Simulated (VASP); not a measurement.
Write the native input for VASP 6.6.1 that does the following.

```
Task                   : single point
Functional             : PBE
Potentials or basis    : VASP PAW PBE potentials, release 64 (Hf_pv, N, H)
Cutoff                 : 520 eV
k mesh                 : 4 × 4 × 4
Occupations            : methfessel-paxton, width 0.1 eV
Spin                   : no spin polarisation
Dipole correction      : no
Further INCAR settings : LREAL = Auto; ALGO = Normal; EDIFF = 1e-06; NBANDS = 74
```

The structure of Hf8HN8 (a cell with a defect) lies in POSCAR:

```
Hf8HN8
1.0
    0.0000000000      4.5478633500      4.5478633500
    4.5478633500      0.0000000000      4.5478633500
    4.5478633500      4.5478633500      0.0000000000
Hf N H
8 8 1
Direct
   -0.0010138928     -0.0013353355      0.0036623893
   -0.0010157626     -0.0013369385      0.4987069948
    0.0020027661      0.4993497117     -0.0006633712
   -0.0010463927      0.5037195653      0.4986763883
    0.4996398396      0.0016813693     -0.0006506790
    0.5039851648     -0.0013497550      0.4986945340
    0.4996162828      0.4993441807     -0.0006703592
    0.4996171160      0.4993441614      0.5017364491
    0.2484922315      0.2482000853      0.2551343454
    0.2484961520      0.2482029291      0.7481958712
    0.2728591441      0.7423780777      0.2423919709
    0.2484928113      0.7551350310      0.7481967552
    0.7426738378      0.2725715963      0.2423902024
    0.7554150140      0.2482056449      0.7481992595
    0.7426776747      0.7423748591      0.2423856928
    0.7426731570      0.7423684885      0.7725957296
   -0.1247838938     -0.1250691252      0.3749425130
```

These files were run (other wordings do the same):

INCAR

```
SYSTEM = Hf8HN8
ALGO = Normal
EDIFF = 1E-6
ENCUT = 520
GGA = PE
ISIF = 2
ISMEAR = 1
LASPH = .TRUE.
LCHARG = .FALSE.
LREAL = Auto
LWAVE = .FALSE.
NBANDS = 74
NELM = 80
PREC = Accurate
SIGMA = 0.1
```

KPOINTS

```
k-points
0
G
  4 4 4
  0 0 0
```

Potentials or basis: VASP PAW PBE potentials, release 64 (Hf_pv, N, H).

The run is started by

```sh
$ cat potpaw_PBE.64/Hf_pv/POTCAR potpaw_PBE.64/N/POTCAR potpaw_PBE.64/H/POTCAR > POTCAR
$ mpirun -np 1 vasp_std > vasp.out
```

Results of the run:

The pressure is 2.1 GPa. The largest force is 0.028 eV/Å and the band gap on the k mesh is zero (an odd number of electrons rules out a gap without spin polarisation).

Caveat: spin-orbit coupling is left out, which moves the levels of the heavy elements; an odd number of electrons without spin polarisation forces a metal; a magnetic or distorted state may lie lower.

It took 9.3 min on 1 thread of AMD EPYC 9R45 96-Core Processor (Zen 5), with other jobs on the host, peak memory 0.49 GiB.
